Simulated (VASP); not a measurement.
Here is a VASP 6.6.1 calculation.

Contents of INCAR:

```
PREC = Accurate
ENCUT = 600
EDIFF = 1E-6
ISMEAR = 0
SIGMA = 0.1
LREAL = F
LASPH = T
NELM = 60
ALGO = Fast
ISIF = 4
LWAVE = F
LCHARG = F
GGA = PE
IBRION = 2
NSW = 50
EDIFFG = -0.01
```

KPOINTS

```
regular mesh
0
Gamma
  16 16 16
```

File POSCAR:

```
TiAl3
1.0
   -1.9417110380      1.9417110380      4.3540947488
    1.9417110380     -1.9417110380      4.3540947488
    1.9417110380      1.9417110380     -4.3540947488
Ti Al
1 3
Direct
    0.0000000000      0.0000000000      0.0000000000
    0.5000000000      0.5000000000      0.0000000000
    0.7500000000      0.2500000000      0.5000000000
    0.2500000000      0.7500000000      0.5000000000
```

Potentials or basis: VASP PAW PBE potentials, release 64 (Ti_sv, Al).

Run with:

```bash
$ cat potpaw_PBE.64/Ti_sv/POTCAR potpaw_PBE.64/Al/POTCAR > POTCAR
$ mpirun -np 1 vasp_std > vasp.out
```

Q: What does it give for the band gap on the k mesh?

A: Zero (an odd number of electrons rules out a gap without spin polarisation).

Final structure:
```cif
data_structure
_symmetry_space_group_name_H-M 'P 1'
_symmetry_Int_Tables_number 1
_cell_length_a 5.1491
_cell_length_b 5.1491
_cell_length_c 5.1491
_cell_angle_alpha 135.704
_cell_angle_beta 135.704
_cell_angle_gamma 64.439
_cell_volume 65.66
loop_
_atom_site_label
_atom_site_type_symbol
_atom_site_fract_x
_atom_site_fract_y
_atom_site_fract_z
_atom_site_occupancy
Ti1 Ti 0.00000 0.00000 0.00000 1
Al1 Al 0.50000 0.50000 0.00000 1
Al2 Al 0.75000 0.25000 0.50000 1
Al3 Al 0.25000 0.75000 0.50000 1
```

The PBE cell relaxation behind this (4 atoms in its input) took 54 min of wall time on one MPI rank of Intel Xeon 8259CL. The host was shared with other jobs.
